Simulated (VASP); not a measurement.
# Au (Fm-3m) in VASP: single point with PBE

Aim: the single point of Au with PBE.

Everything below comes from runs of VASP 6.6.1. Logs are shortened: lines on timing, memory, paths and dates and some standing lists are left out, and cuts for length are marked.

## (1) The cell of the first run

Symmetry: Fm-3m, No. 225, cubic system. The conventional cell has a = 4.158 Å, b = 4.158 Å, c = 4.158 Å, α = 90.00°, β = 90.00°, γ = 90.00°. Within 3.9 Å of Au (site symmetry m-3m) lie 12 Au at 2.94 Å.

## (2) Single point, PBE

File INCAR:

```
SYSTEM = Au
PREC = Accurate
ENCUT = 500
EDIFF = 1E-6
ISMEAR = 0
SIGMA = 0.3
LREAL = .False.
LASPH = .True.
NELM = 120
ALGO = Normal
ISIF = 2
LWAVE = .False.
LCHARG = .True.
GGA = PE
LELF = .True.
LVHAR = .True.
NBANDS = 12
GGA_COMPAT = .False.
```

File KPOINTS:

```
Automatic mesh
0
Gamma
  24 24 24
  0 0 0
```

File POSCAR:

```
Au
1.0
    0.0000000000      2.0790000000      2.0790000000
    2.0790000000      0.0000000000      2.0790000000
    2.0790000000      2.0790000000      0.0000000000
Au
1
Direct
    0.0000000000      0.0000000000      0.0000000000
```

Potentials or basis: VASP PAW PBE potentials, release 64 (Au).

Run with:

```console
$ cat potpaw_PBE.64/Au/POTCAR > POTCAR
$ mpirun -np 1 vasp_std > vasp.out
```

OUTCAR:

```text
SYSTEM = Au
   PREC = Accurate
   ENCUT = 500
   EDIFF = 1E-6
   ISMEAR = 0
   LREAL = .False.
   LASPH = .True.
   NELM = 120
   ISIF = 2
   GGA = PE

 ion  position               nearest neighbor table
   1  0.000  0.000  0.000-

  LATTYP: Found a face centered cubic cell.
 ALAT       =     4.1580000000

  Lattice vectors:

 A1 = (   0.0000000000,   2.0790000000,   2.0790000000)
 A2 = (   2.0790000000,   0.0000000000,   2.0790000000)
 A3 = (   2.0790000000,   2.0790000000,   0.0000000000)

Analysis of symmetry for initial positions (statically):
=====================================================================
 Subroutine PRICEL returns:
 Original cell was already a primitive cell.

 Routine SETGRP: Setting up the symmetry group for a
 face centered cubic supercell.

 Subroutine GETGRP returns: Found 48 space group operations
 (whereof 48 operations were pure point group operations)
 out of a pool of 48 trial point group operations.

The static configuration has the point symmetry O_h .

Analysis of symmetry for dynamics (positions and initial velocities):
=====================================================================
 Subroutine PRICEL returns:
 Original cell was already a primitive cell.

 Routine SETGRP: Setting up the symmetry group for a
 face centered cubic supercell.

 Subroutine GETGRP returns: Found 48 space group operations
 (whereof 48 operations were pure point group operations)
 out of a pool of 48 trial point group operations.

The dynamic configuration has the point symmetry O_h .

 Subroutine INISYM returns: Found 48 space group operations
 (whereof 48 operations are pure point group operations),
 and found     1 'primitive' translations

----------------------------------------------------------------------------------------

                                     Primitive cell

  volume of cell :      17.9719

  direct lattice vectors                    reciprocal lattice vectors
     0.000000000  2.079000000  2.079000000    -0.240500241  0.240500241  0.240500241
     2.079000000  0.000000000  2.079000000     0.240500241 -0.240500241  0.240500241
     2.079000000  2.079000000  0.000000000     0.240500241  0.240500241 -0.240500241

  length of vectors
     2.940149996  2.940149996  2.940149996     0.416558636  0.416558636  0.416558636

  position of ions in fractional coordinates (direct lattice)
     0.000000000  0.000000000  0.000000000

  ion indices of the primitive-cell ions
   primitive index   ion index
                 1           1

----------------------------------------------------------------------------------------

 KPOINTS: Automatic mesh

Automatic generation of k-mesh.
 Grid dimensions read from file:
 generate k-points for:   24   24   24

 Generating k-lattice:

  Cartesian coordinates                     Fractional coordinates (reciprocal lattice)
    -0.010020843  0.010020843  0.010020843     0.041666667  0.000000000  0.000000000
     0.010020843 -0.010020843  0.010020843     0.000000000  0.041666667  0.000000000
     0.010020843  0.010020843 -0.010020843     0.000000000  0.000000000  0.041666667

  Length of vectors
     0.017356610  0.017356610  0.017356610

  Shift w.r.t. Gamma in fractional coordinates (k-lattice)
     0.000000000  0.000000000  0.000000000

 Subroutine IBZKPT returns following result:
 ===========================================

 Found    413 irreducible k-points:

 Following reciprocal coordinates:
            Coordinates               Weight
  0.000000  0.000000  0.000000      1.000000
  0.041667  0.000000  0.000000      8.000000
  0.083333  0.000000  0.000000      8.000000
  0.125000  0.000000  0.000000      8.000000
  0.166667  0.000000  0.000000      8.000000
  0.208333  0.000000  0.000000      8.000000
[... 16 lines left out ...]
  0.416667  0.041667  0.000000     24.000000
  0.458333  0.041667  0.000000     24.000000
 [... further k-points ...]
   k-points           NKPTS =    413   k-points in BZ     NKDIM =    413   number of bands    NBANDS=     12
   number of dos      NEDOS =    301   number of ions     NIONS =      1
   total plane-waves  NPLWV =  13824
   dimension x,y,z NGX =    24 NGY =   24 NGZ =   24
   dimension x,y,z NGXF=    48 NGYF=   48 NGZF=   48
   ions per type =               1
   NGX,Y,Z   is equivalent  to a cutoff of  13.57, 13.57, 13.57 a.u.
   NGXF,Y,Z  is equivalent  to a cutoff of  27.14, 27.14, 27.14 a.u.
 SYSTEM =  Au
   PREC   = accura    normal or accurate (medium, high low for compatibility)
   ISTART =      0    job   : 0-new  1-cont  2-samecut
   ICHARG =      2    charge: 1-file 2-atom 10-const
   ISPIN  =      1    spin polarized calculation?
   LNONCOLLINEAR =      F non collinear calculations
   LSORBIT =      F    spin-orbit coupling
   LASPH  =      T    aspherical Exc in radial PAW
   ENCUT  =  500.0 eV  36.75 Ry    6.06 a.u.   5.36  5.36  5.36*2*pi/ulx,y,z
   NELM   =    120;   NELMIN=  2; NELMDL= -5     # of ELM steps
   EDIFF  = 0.1E-05   stopping-criterion for ELM
   LREAL  =      F    real-space projection
   EDIFFG = 0.1E-04   stopping-criterion for IOM
   NSW    =      0    number of steps for IOM
   IBRION =     -1    ionic relax: 0-MD 1-quasi-New 2-CG
   NFREE  =      0    steps in history (QN), initial steepest desc. (CG)
   ISIF   =      2    stress and relaxation
   ISYM   =      2    0-nonsym 1-usesym 2-fastsym
   POTIM  = 0.5000    time-step for ionic-motion
   TEBEG  =    0.0;   TEEND  =   0.0 temperature during run
   PSTRESS=    0.0 pullay stress
   NELECT =      11.0000    total number of electrons
   NUPDOWN=      -1.0000    fix difference up-down
   EMIN   =  10.00;   EMAX   =-10.00  energy-range for DOS
   EFERMI =   0.00;   METHOD = LEGACY
   ISMEAR =     0;   SIGMA  =   0.30  broadening in eV -4-tet -1-fermi 0-gaus
   EFERMI_NEDOS =   21; number of points for ismear=-14 and -15
   IALGO  =     38    algorithm
   IMIX   =      4    mixing-type and parameters
     AMIX     =   0.40;   BMIX     =  1.00
     AMIX_MAG =   1.60;   BMIX_MAG =  1.00
  volume/ion in A,a.u.               =      17.97       121.28
  Fermi-wavevector in a.u.,A,eV,Ry     =   1.389978  2.626677 26.286982  1.932039
  Thomas-Fermi vector in A             =   2.513957
   LORBIT       =      0    0 simple, 1 ext, 2 COOP (PROOUT), +10 PAW based schemes
   GGA     = PE    functional components
   LHFCALC =     F    Hartree Fock is set to
   AEXX    =    0.0000 exact exchange contribution
   IVDW    =     0    specifies the selected vdW correction
   LEPSILON=     F    determine dielectric tensor
   LRPA    =     F    only Hartree local field effects (RPA)
 non-spin polarized calculation
 Gauss-broadening in eV      SIGMA  =   0.30
  energy-cutoff  :      500.00
  volume of cell :       17.97
 maximum number of plane-waves:       471
 NGX is ok and might be reduce to    24

 number of electron      11.0000001 magnetization

 Free energy of the ion-electron system (eV)
  ---------------------------------------------------
  ext. energy  EPLUGINS =         0.00000000
  ---------------------------------------------------
  free energy    TOTEN  =        -3.22738651 eV

  energy without entropy =       -3.21506066  energy(sigma->0) =       -3.22122358

 E-fermi :   8.6246     XC(G=0): -12.4006

 val. band max:        8.6078954851   @ k =   0.4583   0.3333   0.0000
 cond. band min:       8.6278036617   @ k =  -0.4583   0.0833   0.0417
 fundamental gap:      0.0199081766
 Fermi energy:         8.6245748595

 k-point     1 :       0.0000    0.0000    0.0000
  band No.  band energies     occupation
      1      -0.6935      2.00000
      2       4.1954      2.00000
      3       4.1954      2.00000
      4       4.1954      2.00000
      5       5.5735      2.00000
      6       5.5735      2.00000
      7      23.1946      0.00000
      8      26.8878      0.00000
      9      26.8878      0.00000
     10      26.8878      0.00000
     11      31.6271      0.00000
     12      35.7065      0.00000

 k-point     2 :       0.0417    0.0000    0.0000
  band No.  band energies     occupation
      1      -0.6355      2.00000
      2       4.1772      2.00000
      3       4.2150      2.00000
      4       4.2150      2.00000
      5       5.5647      2.00000
      6       5.5647      2.00000
      7      23.2592      0.00000
      8      26.4607      0.00000
      9      26.9511      0.00000
     10      26.9511      0.00000
     11      31.9906      0.00000
     12      34.8269      0.00000

 k-point     3 :       0.0833    0.0000    0.0000
  band No.  band energies     occupation
      1      -0.4638      2.00000
      2       4.1273      2.00000
      3       4.2698      2.00000
      4       4.2698      2.00000
      5       5.5428      2.00000
      6       5.5428      2.00000
      7      23.4251      0.00000
      8      25.4709      0.00000
      9      27.1336      0.00000
     10      27.1336      0.00000
     11      32.2866      0.00000
     12      34.1777      0.00000
[... 286 lines left out ...]
 k-point    23 :       0.4167    0.0417    0.0000
  band No.  band energies     occupation
      1       1.7976      2.00000
      2       4.1979      2.00000
      3       4.2695      2.00000
      4       5.8336      2.00000
      5       6.5408      2.00000
      6       6.8447      2.00000
      7      13.6348      0.00000
      8      22.9741      0.00000
      9      25.4332      0.00000
     10      25.9699      0.00000
     11      32.3058      0.00000
     12      32.3741      0.00000

 k-point    24 :       0.4583    0.0417    0.0000
  band No.  band energies     occupation
      1       1.8116      2.00000
      2       4.1557      2.00000
      3       4.2232      2.00000
      4       6.2256      2.00000
      5       6.6420      2.00000
      6       7.5440      2.00000
      7      12.3149      0.00000
      8      22.7761      0.00000
      9      25.2219      0.00000
     10      25.4474      0.00000
     11      32.5905      0.00000
     12      32.7393      0.00000

 [... further k-points ...]

------------------------ aborting loop because EDIFF is reached ----------------------------------------

  FORCE on cell =-STRESS in cart. coord.  units (eV):
  Direction    XX          YY          ZZ          XY          YZ          ZX
  --------------------------------------------------------------------------------------
  -------------------------------------------------------------------------------------
  Total       -0.0250564     -0.0250564     -0.0250564      0.0000000     -0.0000000     -0.0000000
  in kB       -2.2337534     -2.2337534     -2.2337534      0.0000000     -0.0000000     -0.0000000
  external PRESSURE =      -2.2337534 kB  Pullay stress =       0.0000000 kB

 VOLUME and BASIS-vectors are now :
 -----------------------------------------------------------------------------
  energy-cutoff  :      500.00
  volume of cell :       17.97
      direct lattice vectors                 reciprocal lattice vectors
     0.000000000  2.079000000  2.079000000    -0.240500241  0.240500241  0.240500241
     2.079000000  0.000000000  2.079000000     0.240500241 -0.240500241  0.240500241
     2.079000000  2.079000000  0.000000000     0.240500241  0.240500241 -0.240500241

 POSITION                                       TOTAL-FORCE (eV/Angst)
 -----------------------------------------------------------------------------------
      0.00000      0.00000      0.00000         0.000000      0.000000      0.000000
 -----------------------------------------------------------------------------------
    total drift:                               -0.000000      0.000000     -0.000000

  FREE ENERGIE OF THE ION-ELECTRON SYSTEM (eV)
  ---------------------------------------------------
  free  energy   TOTEN  =        -3.2273865069 eV

  energy  without entropy=       -3.2150606586  energy(sigma->0) =       -3.22122358
```

It took 31 s on 1 thread of Intel Xeon 8481C, shared host; peak memory 0.21 GiB.

What came out:

```yaml
Free_energy: -3.2274 eV
Pressure: -0.2 GPa
Band_gap_on_the_k_mesh: zero (an odd number of electrons rules out a gap without spin polarisation)
```

Caveat: so wide a smearing shifts energies and pressures; spin-orbit coupling is left out, which moves the levels of the heavy elements.
